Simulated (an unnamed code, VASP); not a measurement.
## GeS in VASP and in the unnamed code

```
Ge S
1.0
    10.47000    0.00000    0.00000
     0.00000    3.64100    0.00000
     0.00000    0.00000    4.16809
Ge S
4 4
Cartesian
  6.4962 0.9103 1.5737
  9.2088 2.7308 3.6577
  1.2612 0.9103 0.5104
  3.9738 2.7308 2.5944
  8.9143 0.9103 2.0477
  6.7907 2.7308 -0.0363
  3.6793 0.9103 4.2044
  1.5557 2.7308 2.1203
```

Change from the starting cell: z stretched by -3 %, ions relaxed.

Alike in both runs: functional PBE; k mesh 5 × 12 × 10; occupations fermi-dirac, width 0.02 eV; no spin polarisation.

The unnamed code relaxed the structure, and its values are those at the end. VASP's run is a single point on that final structure, the one shown.

|  | VASP | unnamed code |
| --- | --- | --- |
| version | VASP 6.6.1 | unnamed code |
| potentials or method | VASP PAW PBE potentials, release 64 (Ge_d, S) | plane-wave PAW, scalar-relativistic |
| plane-wave cutoff (eV) | 500 | 420 |
| valence electrons in the cell | 80 | 80 |

```tsv
	VASP	unnamed code	unnamed code less VASP
gap on the k mesh at the Fermi level (eV)	0.76	0.77	+0.008
pressure (GPa)	2.8	2.9	+0.10
rms of the force components (eV/Å)	0.010	0.009	-0.0011
```

The unnamed code's warnings: stress scf threshold loose.

Cost of the runs:

- unnamed code: 242 s of wall time on 1 thread of an Intel Xeon Platinum 8259CL (Skylake/Cascade Lake), started by `dft run input.yaml --threads 1 --pin off --max-ram 3072MiB --backend cpu --events-out ev --progress --plain --runs-dir out`.

Each time is that of a single run on a host shared with other jobs, which can slow it. The unnamed code's time covers its whole relaxation, of 4 steps. The unnamed code was a development build.
